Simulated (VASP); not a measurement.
DyMgF:

```
Dy Mg F
1.0
     3.11777    0.00000    0.00000
     0.00000    3.11777    0.00000
     0.00000    0.00000    6.57923
Dy Mg F
1 1 1
Cartesian
  1.5589 1.5589 5.6389
  1.5589 1.5589 2.3367
  0.0000 0.0000 3.2732
```

The cell was generated, and may not be a known phase.

| Property | Result |
| --- | --- |
| Program | VASP 6.6.1 |
| Task | relaxation of cell and atoms |
| Functional | PBE |
| Potentials or basis | VASP PAW PBE potentials, release 64 (Dy_3, Mg, F), 4f in core |
| Cutoff | 600 eV |
| k mesh | 6 × 6 × 3 |
| Occupations | gaussian, width 0.2 eV |
| Spin | no spin polarisation |

At the start: pressure 1.1 GPa; volume 21.32 Å³/atom.

Problem. How do energy, volume and symmetry change on relaxing?

Solution. Over 12 steps the energy falls by 153.0 meV/atom and the volume is 23.75 Å³/atom (+11.4 %); space group P4mm (No. 99, to 0.1 Å) before and after.

Step by step:
```tsv
step	energy change (eV)	largest force (eV/Å)	pressure (GPa)	volume (Å³)
1	0.0000	0.8832	1.08	63.95
2	-0.0762	0.7040	0.11	65.29
3	-0.1698	0.5082	-1.55	68.52
4	-0.1762	0.5760	-1.90	69.48
5	-0.2460	0.6560	-0.30	66.75
6	-0.2671	0.6789	1.36	64.50
7	-0.3265	0.5460	1.75	64.54
8	-0.3823	0.4091	2.77	64.60
9	-0.4520	0.1290	0.50	69.59
10	-0.4570	0.0341	-0.25	71.60
11	-0.4570	0.0404	-0.20	71.46
12	-0.4589	0.0292	0.04	71.24
```

Final structure:
```cif
data_structure
_symmetry_space_group_name_H-M 'P 1'
_symmetry_Int_Tables_number 1
_cell_length_a 3.0317
_cell_length_b 3.0317
_cell_length_c 7.7510
_cell_angle_alpha 90.000
_cell_angle_beta 90.000
_cell_angle_gamma 90.000
_cell_volume 71.24
loop_
_atom_site_label
_atom_site_type_symbol
_atom_site_fract_x
_atom_site_fract_y
_atom_site_fract_z
_atom_site_occupancy
Dy1 Dy 0.50000 0.50000 0.92970 1
Mg1 Mg 0.50000 0.50000 0.34611 1
F1 F 0.00000 0.00000 0.43395 1
```

Caveat: a cell axis changed by over 15 % at a fixed basis, so the end point is rough; the run has no spin polarisation.

The PBE cell relaxation behind this (3 atoms in its input) took 3.8 min on one MPI rank of Intel Xeon 8481C. Command: `mpirun -np 1 vasp_std > vasp.out`. The host was shared, so the time is rough.
